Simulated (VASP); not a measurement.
# CaB6 (Fm-3m) in VASP: notebook

The runs below take CaB6 through single point, relaxation of cell and atoms, with PBE.

Everything below comes from runs of VASP 6.6.1. Logs are shortened: lines on timing, memory, paths and dates and some standing lists are left out, and cuts for length are marked.

**1. The cell of the first run**

Symmetry: Fm-3m, No. 225, cubic system. The conventional cell has a = 7.952 Å, b = 7.952 Å, c = 7.952 Å, α = 90.00°, β = 90.00°, γ = 90.00°. Ca (site symmetry m-3m) has 6 B at 2.76 Å within 3.6 Å. B (site symmetry 4mm) has 4 B at 1.72 Å within 2.3 Å.

The cell was generated, and may not be a known phase.

**2. Single point, PBE**

INCAR reads:

```
PREC     = Accurate       # precision mode
ENCUT    = 500            # plane-wave cutoff, eV
EDIFF    = 1E-6           # SCF threshold, eV
ISMEAR   = 0              # smearing method
SIGMA    = 0.2            # smearing width, eV
LREAL    = F              # projectors in reciprocal space
LASPH    = T              # aspherical terms in the spheres
NELM     = 120            # most SCF steps
ALGO     = Normal         # electronic algorithm
ISIF     = 2              # what is computed and relaxed
LWAVE    = F              # write WAVECAR
LCHARG   = F              # write CHGCAR
GGA      = PE             # functional
NBANDS   = 23             # bands
GGA_COMPAT= F
```

KPOINTS reads:

```
regular mesh
0
Gamma
  4 4 4
```

POSCAR reads:

```
CaB6
1.0
    0.0000000000      3.9761785232      3.9761785232
    3.9761785232      0.0000000000      3.9761785232
    3.9761785232      3.9761785232      0.0000000000
Ca B
1 6
Direct
    0.0000000000      0.0000000000      0.0000000000
    0.6532075967      0.3467924033      0.3467924033
    0.3467924033      0.6532075967      0.6532075967
    0.3467924033      0.6532075967      0.3467924033
    0.6532075967      0.3467924033      0.6532075967
    0.3467924033      0.3467924033      0.6532075967
    0.6532075967      0.6532075967      0.3467924033
```

Potentials or basis: VASP PAW PBE potentials, release 64 (Ca_sv, B).

Launch:

```
cat potpaw_PBE.64/Ca_sv/POTCAR potpaw_PBE.64/B/POTCAR > POTCAR
mpirun -np 1 vasp_std > vasp.out
```

OUTCAR:

```text
PREC = Accurate
   ENCUT = 500
   EDIFF = 1E-6
   ISMEAR = 0
   LREAL = F
   LASPH = T
   NELM = 120
   ISIF = 2
   GGA = PE

 ion  position               nearest neighbor table
   1  0.000  0.000  0.000-
   2  0.653  0.347  0.347-   4 1.72   5 1.72   6 1.72   7 1.72
   3  0.347  0.653  0.653-   4 1.72   5 1.72   6 1.72   7 1.72
   4  0.347  0.653  0.347-   2 1.72   3 1.72   6 1.72   7 1.72
   5  0.653  0.347  0.653-   2 1.72   3 1.72   6 1.72   7 1.72
   6  0.347  0.347  0.653-   2 1.72   3 1.72   4 1.72   5 1.72
   7  0.653  0.653  0.347-   2 1.72   3 1.72   4 1.72   5 1.72

  LATTYP: Found a face centered cubic cell.
 ALAT       =     7.9523570464

  Lattice vectors:

 A1 = (   0.0000000000,   3.9761785232,   3.9761785232)
 A2 = (   3.9761785232,   0.0000000000,   3.9761785232)
 A3 = (   3.9761785232,   3.9761785232,   0.0000000000)

Analysis of symmetry for initial positions (statically):
=====================================================================
 Subroutine PRICEL returns:
 Original cell was already a primitive cell.

 Routine SETGRP: Setting up the symmetry group for a
 face centered cubic supercell.

 Subroutine GETGRP returns: Found 48 space group operations
 (whereof 48 operations were pure point group operations)
 out of a pool of 48 trial point group operations.

The static configuration has the point symmetry O_h .

Analysis of symmetry for dynamics (positions and initial velocities):
=====================================================================
 Subroutine PRICEL returns:
 Original cell was already a primitive cell.

 Routine SETGRP: Setting up the symmetry group for a
 face centered cubic supercell.

 Subroutine GETGRP returns: Found 48 space group operations
 (whereof 48 operations were pure point group operations)
 out of a pool of 48 trial point group operations.

The dynamic configuration has the point symmetry O_h .

 Subroutine INISYM returns: Found 48 space group operations
 (whereof 48 operations are pure point group operations),
 and found     1 'primitive' translations

----------------------------------------------------------------------------------------

                                     Primitive cell

  volume of cell :     125.7267

  direct lattice vectors                    reciprocal lattice vectors
     0.000000000  3.976178523  3.976178523    -0.125748881  0.125748881  0.125748881
     3.976178523  0.000000000  3.976178523     0.125748881 -0.125748881  0.125748881
     3.976178523  3.976178523  0.000000000     0.125748881  0.125748881 -0.125748881

  length of vectors
     5.623165594  5.623165594  5.623165594     0.217803451  0.217803451  0.217803451

  position of ions in fractional coordinates (direct lattice)
     0.000000000  0.000000000  0.000000000
     0.653207597  0.346792403  0.346792403
     0.346792403  0.653207597  0.653207597
     0.346792403  0.653207597  0.346792403
     0.653207597  0.346792403  0.653207597
     0.346792403  0.346792403  0.653207597
     0.653207597  0.653207597  0.346792403

  ion indices of the primitive-cell ions
   primitive index   ion index
                 1           1
                 2           2
                 3           3
                 4           4
                 5           5
                 6           6
                 7           7

----------------------------------------------------------------------------------------

 KPOINTS: regular mesh

Automatic generation of k-mesh.
 Grid dimensions read from file:
 generate k-points for:    4    4    4

 Generating k-lattice:

  Cartesian coordinates                     Fractional coordinates (reciprocal lattice)
    -0.031437220  0.031437220  0.031437220     0.250000000  0.000000000  0.000000000
     0.031437220 -0.031437220  0.031437220     0.000000000  0.250000000  0.000000000
     0.031437220  0.031437220 -0.031437220     0.000000000  0.000000000  0.250000000

  Length of vectors
     0.054450863  0.054450863  0.054450863

  Shift w.r.t. Gamma in fractional coordinates (k-lattice)
     0.000000000  0.000000000  0.000000000

 Subroutine IBZKPT returns following result:
 ===========================================

 Found      8 irreducible k-points:

 Following reciprocal coordinates:
            Coordinates               Weight
  0.000000  0.000000  0.000000      1.000000
  0.250000  0.000000  0.000000      8.000000
  0.500000  0.000000  0.000000      4.000000
  0.250000  0.250000  0.000000      6.000000
  0.500000  0.250000  0.000000     24.000000
 -0.250000  0.250000  0.000000     12.000000
  0.500000  0.500000  0.000000      3.000000
 -0.250000  0.500000  0.250000      6.000000
   k-points           NKPTS =      8   k-points in BZ     NKDIM =      8   number of bands    NBANDS=     23
   number of dos      NEDOS =    301   number of ions     NIONS =      7
   total plane-waves  NPLWV =  74088
   dimension x,y,z NGX =    42 NGY =   42 NGZ =   42
   dimension x,y,z NGXF=    84 NGYF=   84 NGZF=   84
   ions per type =               1   6
   NGX,Y,Z   is equivalent  to a cutoff of  12.42, 12.42, 12.42 a.u.
   NGXF,Y,Z  is equivalent  to a cutoff of  24.83, 24.83, 24.83 a.u.
 SYSTEM =  unknown system
   PREC   = accura    normal or accurate (medium, high low for compatibility)
   ISTART =      0    job   : 0-new  1-cont  2-samecut
   ICHARG =      2    charge: 1-file 2-atom 10-const
   ISPIN  =      1    spin polarized calculation?
   LNONCOLLINEAR =      F non collinear calculations
   LSORBIT =      F    spin-orbit coupling
   LASPH  =      T    aspherical Exc in radial PAW
   ENCUT  =  500.0 eV  36.75 Ry    6.06 a.u.  10.25 10.25 10.25*2*pi/ulx,y,z
   NELM   =    120;   NELMIN=  2; NELMDL= -5     # of ELM steps
   EDIFF  = 0.1E-05   stopping-criterion for ELM
   LREAL  =      F    real-space projection
   EDIFFG = 0.1E-04   stopping-criterion for IOM
   NSW    =      0    number of steps for IOM
   IBRION =     -1    ionic relax: 0-MD 1-quasi-New 2-CG
   NFREE  =      0    steps in history (QN), initial steepest desc. (CG)
   ISIF   =      2    stress and relaxation
   ISYM   =      2    0-nonsym 1-usesym 2-fastsym
   POTIM  = 0.5000    time-step for ionic-motion
   TEBEG  =    0.0;   TEEND  =   0.0 temperature during run
   PSTRESS=    0.0 pullay stress
   NELECT =      28.0000    total number of electrons
   NUPDOWN=      -1.0000    fix difference up-down
   EMIN   =  10.00;   EMAX   =-10.00  energy-range for DOS
   EFERMI =   0.00;   METHOD = LEGACY
   ISMEAR =     0;   SIGMA  =   0.20  broadening in eV -4-tet -1-fermi 0-gaus
   EFERMI_NEDOS =   21; number of points for ismear=-14 and -15
   IALGO  =     38    algorithm
   IMIX   =      4    mixing-type and parameters
     AMIX     =   0.40;   BMIX     =  1.00
     AMIX_MAG =   1.60;   BMIX_MAG =  1.00
  volume/ion in A,a.u.               =      17.96       121.21
  Fermi-wavevector in a.u.,A,eV,Ry     =   0.992320  1.875212 13.397636  0.984698
  Thomas-Fermi vector in A             =   2.124123
   LORBIT       =      0    0 simple, 1 ext, 2 COOP (PROOUT), +10 PAW based schemes
   GGA     = PE    functional components
   LHFCALC =     F    Hartree Fock is set to
   AEXX    =    0.0000 exact exchange contribution
   IVDW    =     0    specifies the selected vdW correction
   LEPSILON=     F    determine dielectric tensor
   LRPA    =     F    only Hartree local field effects (RPA)
 non-spin polarized calculation
 Gauss-broadening in eV      SIGMA  =   0.20
  energy-cutoff  :      500.00
  volume of cell :      125.73
 maximum number of plane-waves:      3250
 NGX is ok and might be reduce to    42

 number of electron      28.0000001 magnetization

 Free energy of the ion-electron system (eV)
  ---------------------------------------------------
  ext. energy  EPLUGINS =         0.00000000
  ---------------------------------------------------
  free energy    TOTEN  =       -33.55075541 eV

  energy without entropy =      -33.51828628  energy(sigma->0) =      -33.53452085

 E-fermi :   0.1241     XC(G=0):  -7.9832

 val. band max:        0.0286212506   @ k =   0.5000   0.0000   0.0000
 cond. band min:       0.4466727097   @ k =  -0.2500   0.2500   0.0000
 fundamental gap:      0.4180514590
 Fermi energy:         0.1240757810

 k-point     1 :       0.0000    0.0000    0.0000
  band No.  band energies     occupation
      1     -40.2688      2.00000
      2     -21.2817      2.00000
      3     -21.2817      2.00000
      4     -21.2817      2.00000
      5     -14.1655      2.00000
      6      -6.2986      2.00000
[... 15 lines left out ...]
     22       6.6544      0.00000
     23       6.6544      0.00000

 k-point     2 :       0.2500    0.0000    0.0000
  band No.  band energies     occupation
      1     -40.2688      2.00000
      2     -21.2831      2.00000
      3     -21.2819      2.00000
      4     -21.2819      2.00000
      5     -14.1500      2.00000
      6      -6.5775      2.00000
[... 15 lines left out ...]
     22       6.7982      0.00000
     23       6.7982      0.00000

 k-point     3 :       0.5000    0.0000    0.0000
  band No.  band energies     occupation
      1     -40.2687      2.00000
      2     -21.2845      2.00000
      3     -21.2820      2.00000
      4     -21.2820      2.00000
      5     -14.1343      2.00000
      6      -6.7963      2.00000
[... 15 lines left out ...]
     22       6.9209      0.00000
     23       6.9209      0.00000

 k-point     4 :       0.2500    0.2500    0.0000
  band No.  band energies     occupation
      1     -40.2687      2.00000
      2     -21.2829      2.00000
      3     -21.2822      2.00000
      4     -21.2822      2.00000
      5     -14.1462      2.00000
      6      -6.5772      2.00000
[... 15 lines left out ...]
     22       6.6468      0.00000
     23       6.6700      0.00000

 k-point     5 :       0.5000    0.2500    0.0000
  band No.  band energies     occupation
      1     -40.2687      2.00000
      2     -21.2839      2.00000
      3     -21.2827      2.00000
      4     -21.2824      2.00000
      5     -14.1320      2.00000
      6      -6.6961      2.00000
[... 15 lines left out ...]
     22       6.1486      0.00000
     23       6.2606      0.00000

 k-point     6 :      -0.2500    0.2500    0.0000
  band No.  band energies     occupation
      1     -40.2687      2.00000
      2     -21.2836      2.00000
      3     -21.2828      2.00000
      4     -21.2820      2.00000
      5     -14.1358      2.00000
      6      -6.6784      2.00000
[... 15 lines left out ...]
     22       6.1942      0.00000
     23       6.8606      0.00000

 k-point     7 :       0.5000    0.5000    0.0000
  band No.  band energies     occupation
      1     -40.2687      2.00000
      2     -21.2840      2.00000
      3     -21.2827      2.00000
      4     -21.2827      2.00000
      5     -14.1297      2.00000
      6      -6.7054      2.00000
[... 15 lines left out ...]
     22       5.6452      0.00000
     23       5.6452      0.00000

 k-point     8 :      -0.2500    0.5000    0.2500
  band No.  band energies     occupation
      1     -40.2687      2.00000
      2     -21.2834      2.00000
      3     -21.2834      2.00000
      4     -21.2828      2.00000
      5     -14.1282      2.00000
      6      -6.5914      2.00000
[... 15 lines left out ...]
     22       5.8526      0.00000
     23       5.8526      0.00000

------------------------ aborting loop because EDIFF is reached ----------------------------------------

  FORCE on cell =-STRESS in cart. coord.  units (eV):
  Direction    XX          YY          ZZ          XY          YZ          ZX
  --------------------------------------------------------------------------------------
  -------------------------------------------------------------------------------------
  Total        0.2246477      0.2246477      0.2246477      0.0000000     -0.0000000      0.0000000
  in kB        2.8627597      2.8627597      2.8627597      0.0000000     -0.0000000      0.0000000
  external PRESSURE =       2.8627597 kB  Pullay stress =       0.0000000 kB

 VOLUME and BASIS-vectors are now :
 -----------------------------------------------------------------------------
  energy-cutoff  :      500.00
  volume of cell :      125.73
      direct lattice vectors                 reciprocal lattice vectors
     0.000000000  3.976178523  3.976178523    -0.125748881  0.125748881  0.125748881
     3.976178523  0.000000000  3.976178523     0.125748881 -0.125748881  0.125748881
     3.976178523  3.976178523  0.000000000     0.125748881  0.125748881 -0.125748881

 POSITION                                       TOTAL-FORCE (eV/Angst)
 -----------------------------------------------------------------------------------
      0.00000      0.00000      0.00000        -0.000000      0.000000     -0.000000
      2.75782      3.97618      3.97618        -0.017012      0.000000     -0.000000
      5.19454      3.97618      3.97618         0.017012      0.000000     -0.000000
      3.97618      2.75782      3.97618         0.000000     -0.017012     -0.000000
      3.97618      5.19454      3.97618         0.000000      0.017012     -0.000000
      3.97618      3.97618      2.75782         0.000000      0.000000     -0.017012
      3.97618      3.97618      5.19454         0.000000      0.000000      0.017012
 -----------------------------------------------------------------------------------
    total drift:                               -0.000000     -0.000000     -0.000000

  FREE ENERGIE OF THE ION-ELECTRON SYSTEM (eV)
  ---------------------------------------------------
  free  energy   TOTEN  =       -33.5507554076 eV

  energy  without entropy=      -33.5182862832  energy(sigma->0) =      -33.53452085
```

It took 29 s on 1 thread of Intel Xeon 8259CL, shared host; peak memory 0.25 GiB.

What came out:

- Free energy: -33.5508 eV
- Pressure: 0.3 GPa
- Largest force: 0.017 eV/Å
- Band gap on the k mesh: zero (filled and empty bands touch)

Forces in eV/Å, atoms in the order of the input:
```
Ca   0.000  0.000  0.000
B   -0.017  0.000  0.000
B    0.017  0.000  0.000
B    0.000 -0.017  0.000
B    0.000  0.017  0.000
B    0.000  0.000 -0.017
B    0.000  0.000  0.017
```

(Continued in part 2 of 2.)

The gap in the log of VASP goes by the Fermi energy; the results here count the filled bands.